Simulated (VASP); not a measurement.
Crystal: SrCl2.

```
CELL_PARAMETERS angstrom
0.00000 3.49772 3.49772
3.49772 0.00000 3.49772
3.49772 3.49772 0.00000
ATOMIC_POSITIONS crystal
Sr 0.00000 0.00000 0.00000
Cl 0.25000 0.25000 0.25000
Cl 0.75000 0.75000 0.75000
```

Base run:

- Program: VASP 6.6.1
- Functional: PBE
- Potentials or basis: VASP PAW PBE potentials, release 64 (Sr_sv, Cl)
- Cutoff: 500 eV
- k mesh: 4 × 4 × 4
- Occupations: gaussian, width 0.01 eV
- Spin: no spin polarisation

Its results: band gap on the k mesh 5.31 eV (least direct gap 5.51 eV); pressure 0.8 GPa.

Question: The run is repeated on the same cell with these changes: functional from PBE to PBEsol. What comes out?

Answer: Band gap on the k mesh 5.10 eV (least direct gap 5.36 eV); pressure -1.2 GPa.

PBEsol binds more tightly than PBE, so the same cell stands under less pressure.

Caveats: the structure was generated, so it needn't be the stable form of SrCl2; the PAW data sets were made with another functional, which shifts forces and pressure a little (at least some runs).

A k mesh can miss the band edges.

Wall time of the runs with 3 atoms in the input: PBEsol single point, 24 s; PBE single point, 25 s. They ran on one MPI rank of Intel Xeon 8259CL. Launch command: `mpirun -np 1 vasp_std > vasp.out`. This isn't a like-for-like benchmark. The hosts were shared, so the times are rough.
